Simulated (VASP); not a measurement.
Here is a VASP 6.6.1 calculation.

File INCAR:

```
SYSTEM = SnO2
PREC     = Accurate       ! precision mode
ENCUT    = 520            ! plane-wave cutoff, eV
EDIFF    = 1E-6           ! SCF threshold, eV
ISMEAR   = 0              ! smearing method
SIGMA    = 0.05           ! smearing width, eV
LREAL    = .FALSE.        ! projectors in reciprocal space
LASPH    = .TRUE.         ! aspherical terms in the spheres
NELM     = 60             ! most SCF steps
ALGO     = Normal         ! electronic algorithm
ISIF     = 2              ! what is computed and relaxed
LWAVE    = .FALSE.        ! write WAVECAR
LCHARG   = .TRUE.         ! write CHGCAR
LELF     = .TRUE.         ! ELF
LVHAR    = .TRUE.       
NBANDS   = 64             ! bands
```

Contents of KPOINTS:

```
regular mesh
0
G
  6 6 6
  0 0 0
```

Contents of POSCAR:

```
SnO2
1.0
    3.2293166088      1.8644468134      4.5096330003
   -3.2293166088      1.8644468134      4.5096330003
    0.0000000000     -3.7288936268      4.5096330004
Sn O
4 8
Direct
    0.8645353782      0.8645353782      0.8645353782
    0.3648691645      0.3648691645      0.8648751974
    0.3648691645      0.8648751974      0.3648691645
    0.8648751974      0.3648691645      0.3648691645
    0.1199116729      0.6196051221      0.6196051221
    0.6196051221      0.1199116729      0.6196051221
    0.6196051221      0.6196051221      0.1199116729
    0.6099370359      0.6099370359      0.6099370359
    0.1198492242      0.1198492242      0.1198492242
    0.1096932183      0.1096932183      0.6100024814
    0.1096932183      0.6100024814      0.1096932183
    0.6100024814      0.1096932183      0.1096932183
```

Potentials or basis: VASP PAW LDA potentials, release 64 (Sn_d, O).

The run is started by

```bash
$ cat potpaw_LDA.64/Sn_d/POTCAR potpaw_LDA.64/O/POTCAR > POTCAR
$ mpirun -np 1 vasp_std > vasp.out
```

Q: Estimate the largest force.

A: 1.202 eV/Å.

Q: What does it give for the band gap on the k mesh?

A: 1.40 eV.

Q: Predict the pressure.

A: -11.4 GPa.

Forces on the atoms (eV/Å):
```
Sn   0.000  0.000  0.009
Sn   0.000 -0.001 -0.003
Sn  -0.001  0.000 -0.003
Sn   0.001  0.000 -0.003
O   -0.002 -0.001  1.201
O    0.002 -0.001  1.201
O    0.000  0.002  1.201
O    0.000  0.000 -1.202
O    0.000  0.000  1.197
O    0.000  0.002 -1.199
O    0.002 -0.001 -1.199
O   -0.002 -0.001 -1.199
```

Caveat: the cell stands under tension; spin-orbit coupling is left out, which moves the levels of the heavy elements; forces of over 1 eV/Å act on the atoms, so gaps and moduli don't describe the material at rest.

Timing: the LDA single point behind this (12 atoms in its input) needed 11 min (wall time) on one MPI rank of AMD EPYC 7R13. The host was shared, so the time is rough.
